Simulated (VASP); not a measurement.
# Os (Cmcm) in VASP: relaxation of cell and atoms with PBE

Aim: the relaxation of cell and atoms of Os with PBE.

All numbers are computed with VASP 6.6.1; they aren't measurements. Logs are shortened: lines on timing, memory, paths and dates and some standing lists are left out, and cuts for length are marked.

**1. The cell of the first run**

It takes space group Cmcm (No. 63, orthorhombic). Conventional cell: a = 2.778 Å, b = 8.074 Å, c = 2.746 Å, α = 90.00°, β = 90.00°, γ = 90.00°. Os (site symmetry m2m) has 10 Os at 2.58 to 2.78 Å within 3.4 Å.

**2. Relaxation of cell and atoms, PBE**

INCAR reads:

```
ALGO     = Fast           # electronic algorithm
EDIFF    = 1E-7           # SCF threshold, eV
EDIFFG   = -0.01          # ionic threshold
ENCUT    = 600            # plane-wave cutoff, eV
GGA      = PE             # functional
IBRION   = 2              # ionic algorithm
ISIF     = 3              # what is computed and relaxed
ISMEAR   = 0              # smearing method
LASPH    = T              # aspherical terms in the spheres
LCHARG   = F              # write CHGCAR
LREAL    = F              # projectors in reciprocal space
LWAVE    = F              # write WAVECAR
NELM     = 80             # most SCF steps
NSW      = 100            # ionic steps
PREC     = Accurate       # precision mode
SIGMA    = 0.1            # smearing width, eV
```

KPOINTS reads:

```
k-points
0
Gamma
  20 20 20
```

POSCAR reads:

```
Os
1.0
    1.3888258904     -4.0367962255      0.0000000000
    1.3888258904      4.0367962255      0.0000000000
    0.0000000000      0.0000000000      2.7463047179
Os
2
Direct
    0.8548707623      0.1451292377      0.7500000000
    0.1451292377      0.8548707623      0.2500000000
```

Potentials or basis: VASP PAW PBE potentials, release 64 (Os).

Launch:

```console
$ cat potpaw_PBE.64/Os/POTCAR > POTCAR
$ mpirun -np 1 vasp_std > vasp.out
```

OUTCAR:

```text
EDIFF = 1E-7
   EDIFFG = -0.01
   ENCUT = 600
   GGA = PE
   IBRION = 2
   ISIF = 3
   ISMEAR = 0
   LASPH = T
   LREAL = F
   NELM = 80
   NSW = 100
   PREC = Accurate

 ion  position               nearest neighbor table
   1  0.855  0.145  0.750-   2 2.58   2 2.58   2 2.58   2 2.58   2 2.72   2 2.72
   2  0.145  0.855  0.250-   1 2.58   1 2.58   1 2.58   1 2.58   1 2.72   1 2.72

  LATTYP: Found a base centered orthorhombic cell.
 ALAT       =     2.7776517808
 B/A-ratio  =     2.9066251237
 C/A-ratio  =     0.9887145455

  Lattice vectors:

 A1 = (   1.3888258904,  -4.0367962255,   0.0000000000)
 A2 = (   1.3888258904,   4.0367962255,   0.0000000000)
 A3 = (   0.0000000000,   0.0000000000,   2.7463047179)

Analysis of symmetry for initial positions (statically):
=====================================================================
 Subroutine PRICEL returns:
 Original cell was already a primitive cell.

 Routine SETGRP: Setting up the symmetry group for a
 base centered orthorhombic supercell.

 Subroutine GETGRP returns: Found  8 space group operations
 (whereof  4 operations were pure point group operations)
 out of a pool of  8 trial point group operations.

The static configuration has the point symmetry C_2h.
 The point group associated with its full space group is D_2h.

Analysis of symmetry for dynamics (positions and initial velocities):
=====================================================================
 Subroutine PRICEL returns:
 Original cell was already a primitive cell.

 Routine SETGRP: Setting up the symmetry group for a
 base centered orthorhombic supercell.

 Subroutine GETGRP returns: Found  8 space group operations
 (whereof  4 operations were pure point group operations)
 out of a pool of  8 trial point group operations.

The dynamic configuration has the point symmetry C_2h.
 The point group associated with its full space group is D_2h.

 Subroutine INISYM returns: Found  8 space group operations
 (whereof  4 operations are pure point group operations),
 and found     1 'primitive' translations

----------------------------------------------------------------------------------------

                                     Primitive cell

  volume of cell :      30.7938

  direct lattice vectors                    reciprocal lattice vectors
     1.388825890 -4.036796225  0.000000000     0.360016330 -0.123860599  0.000000000
     1.388825890  4.036796225  0.000000000     0.360016330  0.123860599  0.000000000
     0.000000000  0.000000000  2.746304718     0.000000000  0.000000000  0.364125653

  length of vectors
     4.269023439  4.269023439  2.746304718     0.380727207  0.380727207  0.364125653

  position of ions in fractional coordinates (direct lattice)
     0.854870762  0.145129238  0.750000000
     0.145129238  0.854870762  0.250000000

  ion indices of the primitive-cell ions
   primitive index   ion index
                 1           1
                 2           2

----------------------------------------------------------------------------------------

 KPOINTS: k-points

Automatic generation of k-mesh.
 Grid dimensions read from file:
 generate k-points for:   20   20   20

 Generating k-lattice:

  Cartesian coordinates                     Fractional coordinates (reciprocal lattice)
     0.018000816 -0.006193030  0.000000000     0.050000000  0.000000000  0.000000000
     0.018000816  0.006193030  0.000000000     0.000000000  0.050000000  0.000000000
     0.000000000  0.000000000  0.018206283     0.000000000  0.000000000  0.050000000

  Length of vectors
     0.019036360  0.019036360  0.018206283

  Shift w.r.t. Gamma in fractional coordinates (k-lattice)
     0.000000000  0.000000000  0.000000000

 Subroutine IBZKPT returns following result:
 ===========================================

 Found   1221 irreducible k-points:

 Following reciprocal coordinates:
            Coordinates               Weight
  0.000000  0.000000  0.000000      1.000000
  0.050000 -0.000000  0.000000      4.000000
  0.100000 -0.000000  0.000000      4.000000
  0.150000  0.000000  0.000000      4.000000
  0.200000 -0.000000  0.000000      4.000000
  0.250000 -0.000000  0.000000      4.000000
[... 16 lines left out ...]
 -0.400000  0.050000  0.000000      4.000000
 -0.350000  0.050000  0.000000      4.000000
 [... further k-points ...]
   k-points           NKPTS =   1221   k-points in BZ     NKDIM =   1221   number of bands    NBANDS=     12
   number of dos      NEDOS =    301   number of ions     NIONS =      2
   total plane-waves  NPLWV =  31104
   dimension x,y,z NGX =    36 NGY =   36 NGZ =   24
   dimension x,y,z NGXF=    72 NGYF=   72 NGZF=   48
   ions per type =               2
   NGX,Y,Z   is equivalent  to a cutoff of  14.02, 14.02, 14.53 a.u.
   NGXF,Y,Z  is equivalent  to a cutoff of  28.04, 28.04, 29.06 a.u.
 SYSTEM =  unknown system
   PREC   = accura    normal or accurate (medium, high low for compatibility)
   ISTART =      0    job   : 0-new  1-cont  2-samecut
   ICHARG =      2    charge: 1-file 2-atom 10-const
   ISPIN  =      1    spin polarized calculation?
   LNONCOLLINEAR =      F non collinear calculations
   LSORBIT =      F    spin-orbit coupling
   LASPH  =      T    aspherical Exc in radial PAW
   ENCUT  =  600.0 eV  44.10 Ry    6.64 a.u.   8.53  8.53  5.49*2*pi/ulx,y,z
   NELM   =     80;   NELMIN=  2; NELMDL= -5     # of ELM steps
   EDIFF  = 0.1E-06   stopping-criterion for ELM
   LREAL  =      F    real-space projection
   EDIFFG = -.1E-01   stopping-criterion for IOM
   NSW    =    100    number of steps for IOM
   IBRION =      2    ionic relax: 0-MD 1-quasi-New 2-CG
   NFREE  =      1    steps in history (QN), initial steepest desc. (CG)
   ISIF   =      3    stress and relaxation
   ISYM   =      2    0-nonsym 1-usesym 2-fastsym
   POTIM  = 0.5000    time-step for ionic-motion
   TEBEG  =    0.0;   TEEND  =   0.0 temperature during run
   PSTRESS=    0.0 pullay stress
   NELECT =      16.0000    total number of electrons
   NUPDOWN=      -1.0000    fix difference up-down
   EMIN   =  10.00;   EMAX   =-10.00  energy-range for DOS
   EFERMI =   0.00;   METHOD = LEGACY
   ISMEAR =     0;   SIGMA  =   0.10  broadening in eV -4-tet -1-fermi 0-gaus
   EFERMI_NEDOS =   21; number of points for ismear=-14 and -15
   IALGO  =     68    algorithm
   IMIX   =      4    mixing-type and parameters
     AMIX     =   0.40;   BMIX     =  1.00
     AMIX_MAG =   1.60;   BMIX_MAG =  1.00
  volume/ion in A,a.u.               =      15.40       103.90
  Fermi-wavevector in a.u.,A,eV,Ry     =   1.316115  2.487096 23.567436  1.732158
  Thomas-Fermi vector in A             =   2.446249
   LORBIT       =      0    0 simple, 1 ext, 2 COOP (PROOUT), +10 PAW based schemes
   GGA     = PE    functional components
   LHFCALC =     F    Hartree Fock is set to
   AEXX    =    0.0000 exact exchange contribution
   IVDW    =     0    specifies the selected vdW correction
   LEPSILON=     F    determine dielectric tensor
   LRPA    =     F    only Hartree local field effects (RPA)
 conjugate gradient relaxation of ions
 non-spin polarized calculation
 RMM-DIIS sequential band-by-band and
 Gauss-broadening in eV      SIGMA  =   0.10
  energy-cutoff  :      600.00
  volume of cell :       30.79
 maximum number of plane-waves:      1048
 NGX is ok and might be reduce to    36

--------------------------------------- Ionic step        1  -------------------------------------------

 number of electron      16.0000000 magnetization

 Free energy of the ion-electron system (eV)
  ---------------------------------------------------
  ext. energy  EPLUGINS =         0.00000000
  ---------------------------------------------------
  free energy    TOTEN  =       -21.77597315 eV

  energy without entropy =      -21.77003817  energy(sigma->0) =      -21.77300566

------------------------ aborting loop because EDIFF is reached ----------------------------------------

  FORCE on cell =-STRESS in cart. coord.  units (eV):
  Direction    XX          YY          ZZ          XY          YZ          ZX
  --------------------------------------------------------------------------------------
  -------------------------------------------------------------------------------------
  Total        0.1958093     -0.2035798     -0.0237541      0.0000000     -0.0000000      0.0000000
  in kB       10.1878015    -10.5920959     -1.2359071      0.0000000     -0.0000000      0.0000000
  external PRESSURE =      -0.5467338 kB  Pullay stress =       0.0000000 kB
[... 201 lines left out ...]
  energy  without entropy=      -21.7705456020  energy(sigma->0) =      -21.77354031

--------------------------------------- Ionic step        7  -------------------------------------------

 number of electron      16.0000000 magnetization

 Free energy of the ion-electron system (eV)
  ---------------------------------------------------
  ext. energy  EPLUGINS =         0.00000000
  ---------------------------------------------------
  free energy    TOTEN  =       -21.77654938 eV

  energy without entropy =      -21.77057646  energy(sigma->0) =      -21.77356292

 E-fermi :   8.0763     XC(G=0): -13.3952

 val. band max:        8.0748650675   @ k =   0.4500   0.3500   0.0500
 cond. band min:       8.0775046515   @ k =  -0.4500   0.2500   0.0500
 fundamental gap:      0.0026395840
 Fermi energy:         8.0762589994

 k-point     1 :       0.0000    0.0000    0.0000
  band No.  band energies     occupation
      1      -2.0034      2.00000
      2       1.0211      2.00000
      3       2.1017      2.00000
      4       4.5975      2.00000
      5       4.8892      2.00000
      6       6.3026      2.00000
      7       6.8997      2.00000
      8       8.0588      1.19479
      9       8.2841      0.00329
     10       9.8752      0.00000
     11      11.0239      0.00000
     12      11.0510      0.00000
[... 331 lines left out ...]
 k-point    24 :      -0.3500    0.0500    0.0000
  band No.  band energies     occupation
      1       0.2514      2.00000
      2       1.6001      2.00000
      3       3.9716      2.00000
      4       4.0148      2.00000
      5       5.2344      2.00000
      6       6.0202      2.00000
      7       6.2338      2.00000
      8       6.9834      2.00000
      9       7.5894      2.00000
     10       8.8926      0.00000
     11      10.7322      0.00000
     12      12.3722      0.00000

 [... further k-points ...]

------------------------ aborting loop because EDIFF is reached ----------------------------------------

  FORCE on cell =-STRESS in cart. coord.  units (eV):
  Direction    XX          YY          ZZ          XY          YZ          ZX
  --------------------------------------------------------------------------------------
  -------------------------------------------------------------------------------------
  Total        0.0141547      0.0118789      0.0001824      0.0000000      0.0000000      0.0000000
  in kB        0.7362729      0.6178949      0.0094899      0.0000000      0.0000000      0.0000000
  external PRESSURE =       0.4545526 kB  Pullay stress =       0.0000000 kB
[... 17 lines left out ...]
  FREE ENERGIE OF THE ION-ELECTRON SYSTEM (eV)
  ---------------------------------------------------
  free  energy   TOTEN  =       -21.7765493778 eV

  energy  without entropy=      -21.7705764643  energy(sigma->0) =      -21.77356292

 reached required accuracy - stopping structural energy minimisation
```

Wall time 16 min (1 thread of Intel Xeon 6975P-C (Granite Rapids), shared host); peak memory 0.65 GiB.

What came out:

```yaml
Free_energy: -21.7765 eV
Relaxed_volume: 15.40 Å³/atom
Relaxed_cell: a = 4.259 Å, b = 4.259 Å, c = 2.747 Å, α = 90.00°, β = 90.00°, γ = 141.82°
Space_group_after_relaxing_to_0.1_Å: Cmcm (No. 63)
Energy_gained_by_relaxing: 0.3 meV/atom
Ionic_steps: 7
Pressure_after_relaxing: 0.0 GPa
Band_gap_on_the_k_mesh: zero (bands 8 and 9 overlap by 3.08 eV)
```

The path:
```tsv
step	energy change (eV)	largest force (eV/Å)	pressure (GPa)	volume (Å³)
1	0.0000	0.0297	-0.05	30.79
2	-0.0001	0.0664	0.39	30.77
3	-0.0005	0.0205	0.17	30.78
4	-0.0005	0.0225	-0.47	30.85
5	-0.0006	0.0215	-0.10	30.81
6	-0.0006	0.0177	0.16	30.80
7	-0.0006	0.0009	0.05	30.80
```

Final structure:
```
Os
1.0
     1.39283   -4.02460    0.00000
     1.39283    4.02460    0.00000
     0.00000    0.00000    2.74739
Os
2
Direct
  0.85485 0.14515 0.75000
  0.14515 0.85485 0.25000
```

Caveat: spin-orbit coupling is left out, which moves the levels of the heavy elements.
